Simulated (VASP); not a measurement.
# InSb in VASP: single point with PBE+D3(BJ)

Aim: the single point of InSb with PBE+D3(BJ).

All numbers are computed with VASP 6.6.1; they aren't measurements. Logs are shortened: lines on timing, memory, paths and dates and some standing lists are left out, and cuts for length are marked.

### Step 1. The cell of the first run

The cell holds a slab with vacuum, 2 atoms: a = 4.645 Å, b = 4.645 Å, c = 18.775 Å, α = 90.00°, β = 90.00°, γ = 120.00°.

### Step 2. Single point, PBE+D3(BJ)

Input file INCAR:

```
PREC     = Accurate       # precision mode
ENCUT    = 400            # plane-wave cutoff, eV
EDIFF    = 1E-6           # SCF threshold, eV
ISMEAR   = 0              # smearing method
SIGMA    = 0.05           # smearing width, eV
LREAL    = F              # projectors in reciprocal space
LASPH    = T              # aspherical terms in the spheres
NELM     = 120            # most SCF steps
ALGO     = Normal         # electronic algorithm
ISIF     = 2              # what is computed and relaxed
LWAVE    = F              # write WAVECAR
LCHARG   = T              # write CHGCAR
LDIPOL   = T            
IDIPOL   = 3            
DIPOL    = 0.5 0.5 0.234
GGA      = PE             # functional
IVDW     = 12             # dispersion correction
LELF     = T              # ELF
LVHAR    = T            
LVACPOTAV= T            
NBANDS   = 16             # bands
GGA_COMPAT= F            
NELMDL   = -8
```

Input file KPOINTS:

```
Automatic mesh
0
Gamma
  6 6 1
```

Input file POSCAR:

```
InSb
1.0
    4.6453220953      0.0000000000      0.0000000000
   -2.3226610477      4.0229669433      0.0000000000
    0.0000000000      0.0000000000     18.7745578568
In Sb
1 1
Direct
    0.3333333333      0.6666666667      0.2543100026
    0.6666666667      0.3333333333      0.2130542850
```

Potentials or basis: VASP PAW PBE potentials, release 64 (In_d, Sb).

Command:

```bash
> cat potpaw_PBE.64/In_d/POTCAR potpaw_PBE.64/Sb/POTCAR > POTCAR
> mpirun -np 1 vasp_std > vasp.out
```

OUTCAR:

```text
PREC = Accurate
   ENCUT = 400
   EDIFF = 1E-6
   ISMEAR = 0
   LREAL = F
   LASPH = T
   NELM = 120
   ISIF = 2
   GGA = PE
   IVDW = 12
   NELMDL = -8
 IVDW          = 12

 ion  position               nearest neighbor table
   1  0.333  0.667  0.254-   2 2.79   2 2.79   2 2.79
   2  0.667  0.333  0.213-   1 2.79   1 2.79   1 2.79

  LATTYP: Found a hexagonal cell.
 ALAT       =     4.6453220953
 C/A-ratio  =     4.0416051829

  Lattice vectors:

 A1 = (   4.6453220953,   0.0000000000,   0.0000000000)
 A2 = (  -2.3226610477,   4.0229669433,   0.0000000000)
 A3 = (   0.0000000000,   0.0000000000,  18.7745578568)

Analysis of symmetry for initial positions (statically):
=====================================================================
 Subroutine PRICEL returns:
 Original cell was already a primitive cell.

 Routine SETGRP: Setting up the symmetry group for a
 hexagonal supercell.

 Subroutine GETGRP returns: Found  6 space group operations
 (whereof  6 operations were pure point group operations)
 out of a pool of 24 trial point group operations.

The static configuration has the point symmetry C_3v.

Analysis of symmetry for dynamics (positions and initial velocities):
=====================================================================
 Subroutine PRICEL returns:
 Original cell was already a primitive cell.

 Routine SETGRP: Setting up the symmetry group for a
 hexagonal supercell.

 Subroutine GETGRP returns: Found  6 space group operations
 (whereof  6 operations were pure point group operations)
 out of a pool of 24 trial point group operations.

The dynamic configuration has the point symmetry C_3v.

 Subroutine INISYM returns: Found  6 space group operations
 (whereof  6 operations are pure point group operations),
 and found     1 'primitive' translations

----------------------------------------------------------------------------------------

                                     Primitive cell

  volume of cell :     350.8585

  direct lattice vectors                    reciprocal lattice vectors
     4.645322095  0.000000000  0.000000000     0.215270326  0.124286380  0.000000000
    -2.322661048  4.022966943  0.000000000     0.000000000  0.248572761  0.000000000
     0.000000000  0.000000000 18.774557857     0.000000000  0.000000000  0.053263571

  length of vectors
     4.645322095  4.645322095 18.774557857     0.248572761  0.248572761  0.053263571

  position of ions in fractional coordinates (direct lattice)
     0.333333333  0.666666667  0.254310003
     0.666666667  0.333333333  0.213054285
[... 56 lines left out ...]
   LASPH  =      T    aspherical Exc in radial PAW
   ENCUT  =  400.0 eV  29.40 Ry    5.42 a.u.   7.58  7.58 30.62*2*pi/ulx,y,z
   NELM   =    120;   NELMIN=  2; NELMDL= -8     # of ELM steps
   EDIFF  = 0.1E-05   stopping-criterion for ELM
   LREAL  =      F    real-space projection
[... 7 lines left out ...]
   TEBEG  =    0.0;   TEEND  =   0.0 temperature during run
   PSTRESS=    0.0 pullay stress
   NELECT =      18.0000    total number of electrons
   NUPDOWN=      -1.0000    fix difference up-down
   EMIN   =  10.00;   EMAX   =-10.00  energy-range for DOS
   EFERMI =   0.00;   METHOD = LEGACY
   ISMEAR =     0;   SIGMA  =   0.05  broadening in eV -4-tet -1-fermi 0-gaus
   EFERMI_NEDOS =   21; number of points for ismear=-14 and -15
   IALGO  =     38    algorithm
   IMIX   =      4    mixing-type and parameters
     AMIX     =   0.40;   BMIX     =  1.00
     AMIX_MAG =   1.60;   BMIX_MAG =  1.00
  volume/ion in A,a.u.               =     175.43      1183.86
  Fermi-wavevector in a.u.,A,eV,Ry     =   0.608305  1.149530  5.034638  0.370035
  Thomas-Fermi vector in A             =   1.663086
   LORBIT       =      0    0 simple, 1 ext, 2 COOP (PROOUT), +10 PAW based schemes
   GGA     = PE    functional components
   LHFCALC =     F    Hartree Fock is set to
   AEXX    =    0.0000 exact exchange contribution
   IVDW    =    12    specifies the selected vdW correction
   LEPSILON=     F    determine dielectric tensor
   LRPA    =     F    only Hartree local field effects (RPA)
 non-spin polarized calculation
 Gauss-broadening in eV      SIGMA  =   0.05
  energy-cutoff  :      400.00
  volume of cell :      350.86
 maximum number of plane-waves:      6407
   NGX = 15   NGY = 15   NGZ = 61

 number of electron      18.0000005 magnetization

 dipolmoment           0.000000      0.000000     -0.071713 electrons x Angstroem

 Free energy of the ion-electron system (eV)
  ---------------------------------------------------
  ext. energy  EPLUGINS =         0.00000000
  ---------------------------------------------------
  free energy    TOTEN  =        -6.18107490 eV

  energy without entropy =       -6.18107490  energy(sigma->0) =       -6.18107490

 E-fermi :  -2.6910     XC(G=0):  -2.3598

 val. band max:       -2.9458297748   @ k =   0.0000   0.0000   0.0000
 cond. band min:      -2.2049757551   @ k =   0.0000   0.0000   0.0000
 fundamental gap:      0.7408540197
 Fermi energy:        -2.6909936890

 k-point     1 :       0.0000    0.0000    0.0000
  band No.  band energies     occupation
      1     -17.1765      2.00000
      2     -17.1116      2.00000
      3     -17.1116      2.00000
      4     -17.0353      2.00000
      5     -17.0353      2.00000
      6     -12.2525      2.00000
[... 110 lines left out ...]
      3     -17.1126      2.00000
      4     -17.0440      2.00000
      5     -17.0125      2.00000
      6     -10.9466      2.00000
[... 8 lines left out ...]
     15       3.6239      0.00000
     16       3.6442      0.00000

------------------------ aborting loop because EDIFF is reached ----------------------------------------

 Edisp (eV)   -0.28314

 E8    (eV) :    -0.1448

  FORCE on cell =-STRESS in cart. coord.  units (eV):
  Direction    XX          YY          ZZ          XY          YZ          ZX
  --------------------------------------------------------------------------------------
  -------------------------------------------------------------------------------------
  Total      -0.01284    -0.01284    -0.00764     0.00000     0.00000     0.00000
  in kB      -0.05864    -0.05864    -0.03489     0.00000     0.00000     0.00000
  external pressure =       -0.05 kB  Pullay stress =        0.00 kB

 VOLUME and BASIS-vectors are now :
 -----------------------------------------------------------------------------
  energy-cutoff  :      400.00
  volume of cell :      350.86
      direct lattice vectors                 reciprocal lattice vectors
     4.645322095  0.000000000  0.000000000     0.215270326  0.124286380  0.000000000
    -2.322661048  4.022966943  0.000000000     0.000000000  0.248572761  0.000000000
     0.000000000  0.000000000 18.774557857     0.000000000  0.000000000  0.053263571

 POSITION                                       TOTAL-FORCE (eV/Angst)
 -----------------------------------------------------------------------------------
     -0.00000      2.68198      4.77456        -0.000000      0.000000      0.014603
      2.32266      1.34099      4.00000         0.000000      0.000000     -0.014603
 -----------------------------------------------------------------------------------
    total drift:                                0.000000     -0.000000     -0.000413

  FREE ENERGIE OF THE ION-ELECTRON SYSTEM (eV)
  ---------------------------------------------------
  free  energy   TOTEN  =        -6.4642132170 eV

  energy  without entropy=       -6.4642132170  energy(sigma->0) =       -6.46421322

 vacuum level on the upper side and lower side of the slab         1.470         2.164
```

OSZICAR:

```text
N       E                     dE             d eps       ncg     rms          rms(c)
DAV:   1     0.886329693104E+02    0.88633E+02   -0.59965E+03   264   0.641E+02
DAV:   2     0.178130791487E+00   -0.88455E+02   -0.86087E+02   264   0.189E+02
DAV:   3    -0.623661725646E+01   -0.64147E+01   -0.63918E+01   304   0.597E+01
[... 18 lines left out ...]
DAV:  22    -0.618106276273E+01   -0.24729E-04   -0.17675E-06   216   0.465E-03    0.132E-03
DAV:  23    -0.618106858355E+01   -0.58208E-05   -0.19589E-07   208   0.162E-03    0.131E-03
DAV:  24    -0.618107332537E+01   -0.47418E-05   -0.22905E-07   192   0.134E-03    0.607E-04
DAV:  25    -0.618107446719E+01   -0.11418E-05   -0.37774E-08   192   0.161E-03    0.335E-04
DAV:  26    -0.618107490346E+01   -0.43627E-06   -0.11602E-08   192   0.668E-04
   1 F= -.64642132E+01 E0= -.64642132E+01  d E =-.819650E-14
```

stdout:

```text
POSCAR found type information on POSCAR InSb
 POSCAR found :  2 types and       2 ions
 scaLAPACK will be used
 LDA part: xc-table for (Slater+PW92), standard interpolation
 POSCAR, INCAR and KPOINTS ok, starting setup
 FFT: planning ... GRIDC
 FFT: planning ... GRID_SOFT
 FFT: planning ... GRID
 WAVECAR not read
 entering main loop
 -----------------------------------------------------------------------------
|                                                                             |
|           W    W    AA    RRRRR   N    N  II  N    N   GGGG   !!!           |
|           W    W   A  A   R    R  NN   N  II  NN   N  G    G  !!!           |
|           W    W  A    A  R    R  N N  N  II  N N  N  G       !!!           |
|           W WW W  AAAAAA  RRRRR   N  N N  II  N  N N  G  GGG   !            |
|           WW  WW  A    A  R   R   N   NN  II  N   NN  G    G                |
|           W    W  A    A  R    R  N    N  II  N    N   GGGG   !!!           |
|                                                                             |
|     Did not find any points to average over, which means that no vacuum     |
|     field-free region was found. Please increase the size of  your cell     |
|     in the dimension of the dipole correction to obtain accurate            |
|     workfunction values.                                                    |
|                                                                             |
 -----------------------------------------------------------------------------
```

It took 97 s on 1 thread of AMD EPYC 7R43 (Zen 3), shared host; peak memory 0.31 GiB.

Results:

```yaml
Free_energy: -6.4642 eV
Largest_force: 0.015 eV/Å
Band_gap_on_the_k_mesh: 0.74 eV
Dispersion_energy_per_atom: -0.142 eV
```

Forces in eV/Å, atoms in the order of the input:
```
In   0.000  0.000  0.015
Sb   0.000  0.000 -0.015
```

Levels at points of the mesh, in eV from the valence-band top:
| k point | band 6 | band 7 | band 8 | band 9 | band 10 | band 11 | band 12 | band 13 |
| --- | --- | --- | --- | --- | --- | --- | --- | --- |
| (0.00, 0.00, 0.00) | -9.31 | -2.31 | 0.00 | 0.00 | 0.74 | 2.83 | 4.12 | 4.12 |
| (0.50, 0.00, 0.00) | -8.20 | -4.98 | -1.16 | -0.53 | 1.28 | 2.33 | 5.23 | 6.04 |

Caveat: spin-orbit coupling is left out, which moves the levels of the heavy elements.
